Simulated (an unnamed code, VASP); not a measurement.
InAs: VASP beside the unnamed code

```
In As
1.0
     4.29774    0.00000    0.00000
     0.00000    7.04910    0.00000
     0.00000    0.00000   22.68455
In As
6 6
Direct
  0.50000 0.94868 0.33503
  0.00000 0.52359 0.35774
  0.00000 0.01167 0.47549
  0.50000 0.51166 0.52451
  0.50000 0.02359 0.64226
  0.00000 0.44868 0.66498
  0.50000 0.61037 0.29508
  0.00000 0.13946 0.36443
  0.00000 0.63524 0.46985
  0.50000 0.13524 0.53015
  0.50000 0.63946 0.63557
  0.00000 0.11037 0.70492
```

Alike in both runs: functional PBEsol; k mesh 6 × 4 × 1; occupations gaussian, width 0.03 eV; no spin polarisation.

The unnamed code relaxed the structure, and its values are those at the end. VASP's run is a single point on that final structure, the one shown.

|  | VASP | unnamed code |
| --- | --- | --- |
| version | VASP 6.6.1 | unnamed code |
| potentials or method | VASP PAW PBE potentials, release 64 (In_d, As), cutoff 400 eV | scalar-relativistic, plane waves, PAW |
| valence electrons in the cell | 108 | 168 |

|  | VASP | unnamed code | unnamed code less VASP |
| --- | --- | --- | --- |
| gap on the k mesh at the Fermi level (eV) | 0.59 | 0.59 | +0.003 |
| least direct gap on the mesh (eV) | 0.59 | 0.59 | +0.003 |
| rms of the force components (eV/Å) | 0.006 | 0.001 | -0.0045 |

VASP's potentials were made for PBE, not for PBEsol, and the unnamed code warns of the same on its side. With one functional, cell and mesh, what is left measures potentials, basis and numerics. VASP's potentials hold 108 valence electrons a cell and the unnamed code's 168, so a difference there can come from the potentials and not from the codes. The unnamed code's warnings: xc potential rough in thin density.

How long it took:

- unnamed code: 134 s of wall time on 4 threads of an Intel Xeon Platinum 8488C (Sapphire Rapids), started by `dft run input.yaml --threads 4 --pin off --max-ram 10240MiB --backend cpu --events-out ev --progress --plain --runs-dir out`.

Each time is that of a single run on a shared host, so it is rough. The unnamed code's time covers its whole relaxation, of 8 steps. The unnamed code was a development build. These times show the scale of the cost.
